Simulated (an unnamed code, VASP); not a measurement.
# Two plane-wave programs on BP

```
B P
1.0
     0.00000    2.24563    2.24563
     2.24563    0.00000    2.24563
     2.24563    2.24563    0.00000
B P
1 1
Direct
  0.00000 0.00000 0.00000
  0.25000 0.25000 0.25000
```

Change from the starting cell: hydrostatic strain -1.0%.

Alike in both runs: task single point; functional HSE06; k mesh 6 × 6 × 6; no spin polarisation.

|  | VASP | unnamed code |
| --- | --- | --- |
| version | VASP 6.6.1 | unnamed code |
| potentials or method | VASP PAW PBE potentials, release 64 (B, P) | plane waves, PAW |
| plane-wave cutoff (eV) | 520 | 420 |
| occupations | gaussian, width 0.01 eV | fixed |
| valence electrons in the cell | 8 | 8 |

The unnamed code gave:

- gap on the k mesh at the Fermi level (eV): 2.00
- pressure (GPa): 4.1

**Question.** Estimate VASP's values.

**Answer.** gap on the k mesh at the Fermi level (eV): 2.00; pressure (GPa): 3.5.

The unnamed code's warnings: stress exchange threshold loose, stress scf threshold loose.

Run times:

|  | VASP | unnamed code |
| --- | --- | --- |
| wall time | not given | 62 s |
| run on | 1 core | 2 threads |
| processor | Intel Xeon Platinum 8175M (Skylake/Cascade Lake) | AMD EPYC 7R13 (Zen 3) |
| GPUs | none | 1 NVIDIA H100 GPU |
| launch command | `mpirun -np 1 vasp_std > vasp.out` | not recorded |

Each run was timed once on a host shared with other jobs, which can slow it. A time includes anything else that the run computed. The unnamed code was a development build. These times show the scale of the cost.
